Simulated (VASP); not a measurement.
Write the native input for VASP 6.6.1 that does the following.

* Task: single point
* Functional: PBE
* Potentials or basis: VASP PAW PBE potentials, release 64 (Zr_sv, H)
* Cutoff: 520 eV
* k mesh: 6 × 6 × 1
* Occupations: gaussian, width 0.2 eV
* Spin: no spin polarisation
* Dipole correction: no
* Further INCAR settings: ALGO = Normal; EDIFF = 1e-07; NBANDS = 47

The structure of Zr3H lies in POSCAR:

```
Zr3H
1.0
    3.2513514974      0.0000000000      0.0000000000
   -1.6256757487      2.8157529934      0.0000000000
    0.0000000000      0.0000000000     16.0955529756
Zr H
6 2
Direct
    0.3333333333      0.6666666667     -0.0061043988
    0.6666666667      0.3333333333      0.1733953021
    0.3333333333      0.6666666667      0.3351416964
    0.6666666667      0.3333333333      0.4938956012
    0.3333333333      0.6666666667      0.6733953021
    0.6666666667      0.3333333333      0.8351416964
    0.3333333333      0.6666666667      0.1225674004
    0.6666666667      0.3333333333      0.6225674004
```

These files were run (other wordings do the same):

INCAR

```
PREC = Accurate ; ENCUT = 520
EDIFF = 1E-7 ; ISMEAR = 0
SIGMA = 0.2 ; LREAL = F
LASPH = T ; NELM = 100
ALGO = Normal ; ISIF = 2
LWAVE = F ; LCHARG = F
GGA = PE ; NBANDS = 47
```

KPOINTS

```
regular mesh
0
Gamma
  6 6 1
```

Potentials or basis: VASP PAW PBE potentials, release 64 (Zr_sv, H).

Run with:

```sh
$ cat potpaw_PBE.64/Zr_sv/POTCAR potpaw_PBE.64/H/POTCAR > POTCAR
$ mpirun -np 1 vasp_std > vasp.out
```

Results of the run:

```json
{"Pressure": "-0.1 GPa", "Largest force": "0.058 eV/Å", "Band gap on the k mesh": "zero (bands 37 and 38 overlap by 1.33 eV)"}
```

Caveat: the k points lie up to 0.39 Å⁻¹ apart, too coarse for converged energies and pressures of a metal.

It took 59 s on 1 thread of Intel(R) Xeon(R) Platinum 8488C (Sapphire Rapids) (shared host), peak memory 0.25 GiB.
